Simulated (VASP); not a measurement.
Runs of VASP 6.6.1 on CmSe. The structure is that of space group Fm-3m (No. 225), or close to it. The cells are those of the table. 

| spin | cell | gap on the mesh (eV) | pressure (GPa) | moment (μB) |
| --- | --- | --- | --- | --- |
| collinear | a = 4.244 Å, angles 60.0°, 2 atoms | none | -4.3 | 6.74 |
| collinear | a = 4.154 Å, angles 60.0°, 2 atoms | none | -0.4 | 6.69 |
| off | a = 4.154 Å, angles 60.0°, 2 atoms | none | (b) | - |
| collinear | a = 4.297 Å, angles 60.0°, 2 atoms | none | (a) | 6.76 |
| collinear | a = 4.172 Å, angles 60.0°, 2 atoms | none | -1.3 | 6.71 |

Alike in all rows: task single point; level PBE; potentials or basis VASP PAW PBE potentials, release 64 (Cm, Se); k mesh 10 × 10 × 10; cutoff (eV) 500; smearing gaussian 0.05 eV.

Question: Estimate the missing entries.

Answer: (a) -5.9; (b) -7.5.

Caveats: spin-orbit coupling is left out, which moves the levels of the heavy elements; the magnetic or orbital state may not be the lowest (at least some runs); the cell stands under tension (at least some runs).

A k mesh can miss the band edges, and the runs leave out spin-orbit coupling on Cm, Se.

A gap of «none» marks levels without a gap at the run's occupations.

Time and hardware: 5 timed runs behind this (PBE single point; inputs of 2 atoms) took 86 s to 3.8 min of wall time each (median 3.6 min), on one MPI rank of Intel Xeon 8259CL. Launch command: `mpirun -np 1 vasp_std > vasp.out`. The hosts were shared, so the times are rough.
